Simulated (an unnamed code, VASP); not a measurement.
**SiO2 in VASP and in the unnamed code**

The input INCAR:

```
ALGO     = Normal         # electronic algorithm
EDIFF    = 1E-6           # SCF threshold, eV
EDIFFG   = -0.05          # ionic threshold
ENCUT    = 600            # plane-wave cutoff, eV
GGA      = PE             # functional
IBRION   = 2              # ionic algorithm
ISIF     = 3              # what is computed and relaxed
ISMEAR   = 0              # smearing method
LASPH    = True           # aspherical terms in the spheres
LCHARG   = False          # write CHGCAR
LREAL    = False          # projectors in reciprocal space
LWAVE    = False          # write WAVECAR
NELM     = 80             # most SCF steps
NSW      = 80             # ionic steps
PREC     = Accurate       # precision mode
SIGMA    = 0.1            # smearing width, eV
```

Contents of KPOINTS:

```
k-points
0
Gamma
  6 6 4
```

Contents of POSCAR:

```
SiO2
1.0
    3.1125226210      0.0000000000      0.0000000000
    0.0000000000      3.1125226210      0.0000000000
    0.0000000000      0.0000000000      4.5457356434
Si O
2 4
Direct
    0.5000000000      0.5000000000      0.5000000000
    0.0000000000      0.0000000000      0.0000000000
    0.0000000000      0.5000000000      0.6932521125
    0.5000000000      0.0000000000      0.8067478875
    0.5000000000      0.0000000000      0.3067478875
    0.0000000000      0.5000000000      0.1932521125
```

Input for the unnamed code:

```yaml
crystal:
  lattice:
    - [3.112522621, 0.0, 0.0]
    - [0.0, 3.112522621, 0.0]
    - [0.0, 0.0, 4.5457356434]
  atoms:
    - { symbol: Si, position: [0.5, 0.5, 0.5] }
    - { symbol: Si, position: [0.0, 0.0, 0.0] }
    - { symbol: O, position: [0.0, 0.5, 0.6932521125] }
    - { symbol: O, position: [0.5, 0.0, 0.8067478875] }
    - { symbol: O, position: [0.5, 0.0, 0.3067478875] }
    - { symbol: O, position: [0.0, 0.5, 0.1932521125] }
basis:
  ecutwfc: 420
kpoints:
  mp_grid: { grid: [6, 6, 4] }
hamiltonian:
  xc: pbe
scf:
  occupations: { method: gaussian, width: 0.1 }
output:
  forces: true
  stress: true
  eigenvalues: true
relax:
  adjacent_minimum: "off"
  f_tol: 0.05
  max_steps: 60
  cell: { stress_tol: 0.5 }
```

Alike in both runs: task relaxation of cell and atoms; functional PBE; k mesh 6 × 6 × 4; occupations gaussian, width 0.1 eV; no spin polarisation.

```csv
,VASP,unnamed code
version,VASP 6.6.1,unnamed code
potentials or method,"VASP PAW PBE potentials, release 64 (Si, O)","scalar-relativistic, plane waves, PAW"
plane-wave cutoff (eV),600,420
valence electrons in the cell,32,32
```

|  | VASP | unnamed code | unnamed code less VASP |
| --- | --- | --- | --- |
| gap on the k mesh at the Fermi level, each at its own relaxed structure (eV) | 4.74 | 5.05 | +0.309 |
| relaxed volume (Å³/atom) | 9.13 | 12.37 | +3.244 |
| relaxed length of the cell vector where the two differ most in proportion (Å) | 6.149 | 9.211 | +3.0614 |

One of these differences is far larger than is usual between the two programs; its cause wasn't traced.

Noted on VASP's run: the volume moved by over 15 %.

How long it took:

- unnamed code: 91 s of wall time on 1 thread of an Intel Xeon Platinum 8259CL (Skylake/Cascade Lake), started by `dft run input.yaml --threads 1 --pin off --max-ram 2560MiB --backend cpu --events-out ev --progress --plain --runs-dir out`.

Each time is that of a single run on a shared host, so it is rough. The unnamed code's time covers its whole relaxation, of 34 steps. The unnamed code was a development build. These times show the scale of the cost.
